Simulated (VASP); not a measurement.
# Nb16H (a cell with a defect) in VASP: single point with PBE

Aim: the single point of Nb16H (a cell with a defect) with PBE.

Everything below comes from runs of VASP 6.6.1. Logs are shortened: lines on timing, memory, paths and dates and some standing lists are left out, and cuts for length are marked.

## (1) The cell of the first run

The cell holds a defect, 17 atoms: a = 6.600 Å, b = 6.600 Å, c = 6.600 Å, α = 90.00°, β = 90.00°, γ = 90.00°.

## (2) Single point, PBE

File INCAR:

```
PREC = Accurate ; ENCUT = 520
EDIFF = 1E-7 ; ISMEAR = -1
SIGMA = 0.05 ; LREAL = Auto
LASPH = True ; NELM = 100
ALGO = Normal ; ISIF = 2
LWAVE = False ; LCHARG = False
GGA = PE ; NBANDS = 118
```

File KPOINTS:

```
Automatic mesh
0
Gamma
  3 3 3
```

File POSCAR:

```
Nb16H
1.0
    6.6000000000      0.0000000000      0.0000000000
    0.0000000000      6.6000000000      0.0000000000
    0.0000000000      0.0000000000      6.6000000000
Nb H
16 1
Direct
   -0.0079980303      0.0002045455     -0.0064060606
    0.4997693939      0.0002112121     -0.0015325758
   -0.0000865152      0.5002048485      0.0002168182
   -0.0008618182      0.0002001515      0.4998165152
    0.2512293939      0.2600783333      0.2566065152
    0.5003745455      0.5002116667      0.0017393939
    0.5012334848      0.0002084848      0.5010731818
    0.7503487879      0.2500157576      0.2480266667
    0.0013272727      0.5001995455      0.5015215152
    0.2512298485      0.7403342424      0.2566092424
    0.2496312121      0.2508324242      0.7505436364
    0.5026200000      0.5002071212      0.5029021212
    0.7503492424      0.7503956061      0.2480301515
    0.7490569697      0.2491683333      0.7476666667
    0.2496324242      0.7495809091      0.7505454545
    0.7490566667      0.7512424242      0.7476681818
    0.2329439394      0.0001959091      0.1483421212
```

Potentials or basis: VASP PAW PBE potentials, release 64 (Nb_sv, H).

Run with:

```sh
$ cat potpaw_PBE.64/Nb_sv/POTCAR potpaw_PBE.64/H/POTCAR > POTCAR
$ mpirun -np 1 vasp_std > vasp.out
```

OUTCAR:

```text
PREC = Accurate
   ENCUT = 520
   EDIFF = 1E-7
   ISMEAR = -1
   LREAL = Auto
   LASPH = True
   NELM = 100
   ISIF = 2
   GGA = PE

 ion  position               nearest neighbor table
   1  0.992  0.000  0.994-  17 1.89  16 2.81  14 2.81   8 2.84  13 2.84  15 2.86  11 2.86  10 2.98
                             5 2.98
   2  0.500  0.000  0.998-  11 2.85  15 2.85  14 2.85  16 2.85   8 2.86  13 2.86   5 2.92  10 2.92

   3  1.000  0.500  0.000-   8 2.85  13 2.85   5 2.85  10 2.85  11 2.85  15 2.85  16 2.87  14 2.87

   4  0.999  0.000  0.500-  16 2.85  14 2.85  13 2.86   8 2.86  15 2.86  11 2.86  10 2.88   5 2.88

   5  0.251  0.260  0.257-  17 1.86   9 2.80  12 2.81   6 2.84   3 2.85   7 2.88   4 2.88   2 2.92
                             1 2.98
   6  0.500  0.500  0.002-  10 2.84   5 2.84  13 2.84   8 2.84  15 2.86  11 2.86  16 2.87  14 2.87

   7  0.501  0.000  0.501-  14 2.83  16 2.83  11 2.86  15 2.86   8 2.87  13 2.87   5 2.88  10 2.88

   8  0.750  0.250  0.248-   1 2.84   6 2.84   3 2.85   2 2.86   4 2.86   7 2.87  12 2.87   9 2.88

   9  0.001  0.500  0.502-   5 2.80  10 2.80  11 2.85  15 2.85  14 2.86  16 2.86   8 2.88  13 2.88

  10  0.251  0.740  0.257-  17 1.86   9 2.80  12 2.81   6 2.84   3 2.85   7 2.88   4 2.88   2 2.92
                             1 2.98
  11  0.250  0.251  0.751-   9 2.85   2 2.85   3 2.85  12 2.86   6 2.86   1 2.86   7 2.86   4 2.86

  12  0.503  0.500  0.503-  10 2.81   5 2.81  16 2.83  14 2.83  15 2.86  11 2.86  13 2.87   8 2.87

  13  0.750  0.750  0.248-   1 2.84   6 2.84   3 2.85   2 2.86   4 2.86   7 2.87  12 2.87   9 2.88

  14  0.749  0.249  0.748-   1 2.81  12 2.83   7 2.83   4 2.85   2 2.85   9 2.86   6 2.87   3 2.87

  15  0.250  0.750  0.751-   9 2.85   2 2.85   3 2.85  12 2.86   6 2.86   1 2.86   7 2.86   4 2.86

  16  0.749  0.751  0.748-   1 2.81  12 2.83   7 2.83   4 2.85   2 2.85   9 2.86   6 2.87   3 2.87

  17  0.233  0.000  0.148-  10 1.86   5 1.86   1 1.89

  LATTYP: Found a simple cubic cell.
 ALAT       =     6.6000000000

  Lattice vectors:

 A1 = (   6.6000000000,   0.0000000000,   0.0000000000)
 A2 = (   0.0000000000,   6.6000000000,   0.0000000000)
 A3 = (   0.0000000000,   0.0000000000,   6.6000000000)

Analysis of symmetry for initial positions (statically):
=====================================================================
 Subroutine PRICEL returns:
 Original cell was already a primitive cell.

 Routine SETGRP: Setting up the symmetry group for a
 simple cubic supercell.

 Subroutine GETGRP returns: Found  1 space group operations
 (whereof  1 operations were pure point group operations)
 out of a pool of 48 trial point group operations.

The static configuration has the point symmetry C_1 .

Analysis of symmetry for dynamics (positions and initial velocities):
=====================================================================
 Subroutine PRICEL returns:
 Original cell was already a primitive cell.

 Routine SETGRP: Setting up the symmetry group for a
 simple cubic supercell.

 Subroutine GETGRP returns: Found  1 space group operations
 (whereof  1 operations were pure point group operations)
 out of a pool of 48 trial point group operations.

The dynamic configuration has the point symmetry C_1 .

 Subroutine INISYM returns: Found  1 space group operations
 (whereof  1 operations are pure point group operations),
 and found     1 'primitive' translations

----------------------------------------------------------------------------------------

                                     Primitive cell

  volume of cell :     287.4960

  direct lattice vectors                    reciprocal lattice vectors
     6.600000000  0.000000000  0.000000000     0.151515152  0.000000000  0.000000000
     0.000000000  6.600000000  0.000000000     0.000000000  0.151515152  0.000000000
     0.000000000  0.000000000  6.600000000     0.000000000  0.000000000  0.151515152

  length of vectors
     6.600000000  6.600000000  6.600000000     0.151515152  0.151515152  0.151515152

  position of ions in fractional coordinates (direct lattice)
     0.992001970  0.000204545  0.993593939
     0.499769394  0.000211212  0.998467424
     0.999913485  0.500204848  0.000216818
     0.999138182  0.000200152  0.499816515
     0.251229394  0.260078333  0.256606515
     0.500374546  0.500211667  0.001739394
[... 9 lines left out ...]
     0.749056667  0.751242424  0.747668182
     0.232943939  0.000195909  0.148342121

  ion indices of the primitive-cell ions
   primitive index   ion index
                 1           1
                 2           2
                 3           3
                 4           4
                 5           5
                 6           6
[... 9 lines left out ...]
                16          16
                17          17

----------------------------------------------------------------------------------------

 KPOINTS: Automatic mesh

Automatic generation of k-mesh.
 Grid dimensions read from file:
 generate k-points for:    3    3    3

 Generating k-lattice:

  Cartesian coordinates                     Fractional coordinates (reciprocal lattice)
     0.050505051  0.000000000  0.000000000     0.333333333  0.000000000  0.000000000
     0.000000000  0.050505051  0.000000000     0.000000000  0.333333333  0.000000000
     0.000000000  0.000000000  0.050505051     0.000000000  0.000000000  0.333333333

  Length of vectors
     0.050505051  0.050505051  0.050505051

  Shift w.r.t. Gamma in fractional coordinates (k-lattice)
     0.000000000  0.000000000  0.000000000

 Subroutine IBZKPT returns following result:
 ===========================================

 Found     14 irreducible k-points:

 Following reciprocal coordinates:
            Coordinates               Weight
  0.000000  0.000000  0.000000      1.000000
  0.333333  0.000000  0.000000      2.000000
  0.000000  0.333333  0.000000      2.000000
  0.000000  0.000000  0.333333      2.000000
  0.333333  0.333333  0.000000      2.000000
  0.000000  0.333333  0.333333      2.000000
  0.333333  0.000000  0.333333      2.000000
 -0.333333  0.333333  0.000000      2.000000
 -0.333333  0.000000  0.333333      2.000000
  0.000000 -0.333333  0.333333      2.000000
  0.333333  0.333333  0.333333      2.000000
 -0.333333  0.333333  0.333333      2.000000
 -0.333333 -0.333333  0.333333      2.000000
  0.333333 -0.333333  0.333333      2.000000
   k-points           NKPTS =     14   k-points in BZ     NKDIM =     14   number of bands    NBANDS=    118
   number of dos      NEDOS =    301   number of ions     NIONS =     17
   total plane-waves  NPLWV = 125000
   dimension x,y,z NGX =    50 NGY =   50 NGZ =   50
   dimension x,y,z NGXF=   100 NGYF=  100 NGZF=  100
   ions per type =              16   1
   NGX,Y,Z   is equivalent  to a cutoff of  12.59, 12.59, 12.59 a.u.
   NGXF,Y,Z  is equivalent  to a cutoff of  25.19, 25.19, 25.19 a.u.
 SYSTEM =  unknown system
   PREC   = accura    normal or accurate (medium, high low for compatibility)
   ISTART =      0    job   : 0-new  1-cont  2-samecut
   ICHARG =      2    charge: 1-file 2-atom 10-const
   ISPIN  =      1    spin polarized calculation?
   LNONCOLLINEAR =      F non collinear calculations
   LSORBIT =      F    spin-orbit coupling
   LASPH  =      T    aspherical Exc in radial PAW
   ENCUT  =  520.0 eV  38.22 Ry    6.18 a.u.  12.27 12.27 12.27*2*pi/ulx,y,z
   NELM   =    100;   NELMIN=  2; NELMDL= -5     # of ELM steps
   EDIFF  = 0.1E-06   stopping-criterion for ELM
   LREAL  =      T    real-space projection
   EDIFFG = 0.1E-05   stopping-criterion for IOM
   NSW    =      0    number of steps for IOM
   IBRION =     -1    ionic relax: 0-MD 1-quasi-New 2-CG
   NFREE  =      0    steps in history (QN), initial steepest desc. (CG)
   ISIF   =      2    stress and relaxation
   ISYM   =      2    0-nonsym 1-usesym 2-fastsym
   POTIM  = 0.5000    time-step for ionic-motion
   TEBEG  =    0.0;   TEEND  =   0.0 temperature during run
   PSTRESS=    0.0 pullay stress
   NELECT =     209.0000    total number of electrons
   NUPDOWN=      -1.0000    fix difference up-down
   EMIN   =  10.00;   EMAX   =-10.00  energy-range for DOS
   EFERMI =   0.00;   METHOD = LEGACY
   ISMEAR =    -1;   SIGMA  =   0.05  broadening in eV -4-tet -1-fermi 0-gaus
   EFERMI_NEDOS =   21; number of points for ismear=-14 and -15
   IALGO  =     38    algorithm
   IMIX   =      4    mixing-type and parameters
     AMIX     =   0.40;   BMIX     =  1.00
     AMIX_MAG =   1.60;   BMIX_MAG =  1.00
  volume/ion in A,a.u.               =      16.91       114.12
  Fermi-wavevector in a.u.,A,eV,Ry     =   1.472018  2.781710 29.481589  2.166836
  Thomas-Fermi vector in A             =   2.587083
   LORBIT       =      0    0 simple, 1 ext, 2 COOP (PROOUT), +10 PAW based schemes
   GGA     = PE    functional components
   LHFCALC =     F    Hartree Fock is set to
   AEXX    =    0.0000 exact exchange contribution
   IVDW    =     0    specifies the selected vdW correction
   LEPSILON=     F    determine dielectric tensor
   LRPA    =     F    only Hartree local field effects (RPA)
 non-spin polarized calculation
  energy-cutoff  :      520.00
  volume of cell :      287.50
 maximum number of plane-waves:      7809
 NGX is ok and might be reduce to    50

 number of electron     209.0000023 magnetization

 Free energy of the ion-electron system (eV)
  ---------------------------------------------------
  ext. energy  EPLUGINS =         0.00000000
  ---------------------------------------------------
  free energy    TOTEN  =      -167.47151500 eV

  energy without entropy =     -167.36834761  energy(sigma->0) =     -167.41993130

 E-fermi :  11.2619     XC(G=0): -12.5426

 val. band max:       11.2610989490   @ k =   0.3333   0.0000   0.3333
 cond. band min:      11.2730999816   @ k =   0.0000  -0.3333   0.3333
 fundamental gap:      0.0120010326
 Fermi energy:        11.2618726020

 k-point     1 :       0.0000    0.0000    0.0000
  band No.  band energies     occupation
      1     -43.0812      2.00000
      2     -42.9017      2.00000
      3     -42.8906      2.00000
      4     -42.8606      2.00000
      5     -42.8602      2.00000
      6     -42.8475      2.00000
[... 108 lines left out ...]
    115      13.5320      0.00000
    116      13.5471      0.00000
[... 1545 lines left out ...]
    115      13.6583      0.00000
    116      13.6935      0.00000
 [bands above 116 left out]

------------------------ aborting loop because EDIFF is reached ----------------------------------------

  FORCE on cell =-STRESS in cart. coord.  units (eV):
  Direction    XX          YY          ZZ          XY          YZ          ZX
  --------------------------------------------------------------------------------------
  -------------------------------------------------------------------------------------
  Total        3.3759732      5.3177818      3.4864039     -0.0007848     -0.0013209      0.5407415
  in kB       18.8138537     29.6352975     19.4292696     -0.0043736     -0.0073611      3.0134812
  external PRESSURE =      22.6261403 kB  Pullay stress =       0.0000000 kB

 VOLUME and BASIS-vectors are now :
 -----------------------------------------------------------------------------
  energy-cutoff  :      520.00
  volume of cell :      287.50
      direct lattice vectors                 reciprocal lattice vectors
     6.600000000  0.000000000  0.000000000     0.151515152  0.000000000  0.000000000
     0.000000000  6.600000000  0.000000000     0.000000000  0.151515152  0.000000000
     0.000000000  0.000000000  6.600000000     0.000000000  0.000000000  0.151515152

 POSITION                                       TOTAL-FORCE (eV/Angst)
 -----------------------------------------------------------------------------------
      6.54721      0.00135      6.55772        -0.015974      0.000028      0.028684
      3.29848      0.00139      6.58988         0.007034     -0.000452     -0.007223
      6.59943      3.30135      0.00143        -0.014646      0.000364      0.028752
      6.59431      0.00132      3.29879        -0.025986      0.000115      0.024985
      1.65811      1.71652      1.69360        -0.045033     -0.029590      0.026763
      3.30247      3.30140      0.01148        -0.020094     -0.000188      0.024001
[... 9 lines left out ...]
      4.94377      4.95820      4.93461        -0.009567     -0.004059      0.018038
      1.53743      0.00129      0.97906         0.307462      0.000715     -0.308663
 -----------------------------------------------------------------------------------
    total drift:                                0.001720     -0.001114      0.004400

  FREE ENERGIE OF THE ION-ELECTRON SYSTEM (eV)
  ---------------------------------------------------
  free  energy   TOTEN  =      -167.4715149954 eV

  energy  without entropy=     -167.3683476092  energy(sigma->0) =     -167.41993130
```

Wall time 19 min (1 thread of Intel Xeon 6975P-C (Granite Rapids), shared host); peak memory 0.51 GiB.

Results:

```
Free energy            : -167.4715 eV
Pressure               : 2.3 GPa
Largest force          : 0.436 eV/Å
Band gap on the k mesh : zero (an odd number of electrons rules out a gap without spin polarisation)
```

Forces in eV/Å, atoms in the order of the input:
```
Nb  -0.016  0.000  0.029
Nb   0.007  0.000 -0.007
Nb  -0.015  0.000  0.029
Nb  -0.026  0.000  0.025
Nb  -0.045 -0.030  0.027
Nb  -0.020  0.000  0.024
Nb  -0.019  0.000  0.013
Nb  -0.020 -0.002  0.014
Nb  -0.016  0.000  0.029
Nb  -0.045  0.029  0.027
Nb  -0.013  0.004  0.015
Nb  -0.027  0.000  0.020
Nb  -0.020  0.002  0.014
Nb  -0.009  0.004  0.018
Nb  -0.013 -0.004  0.014
Nb  -0.010 -0.004  0.018
H    0.307  0.001 -0.309
```
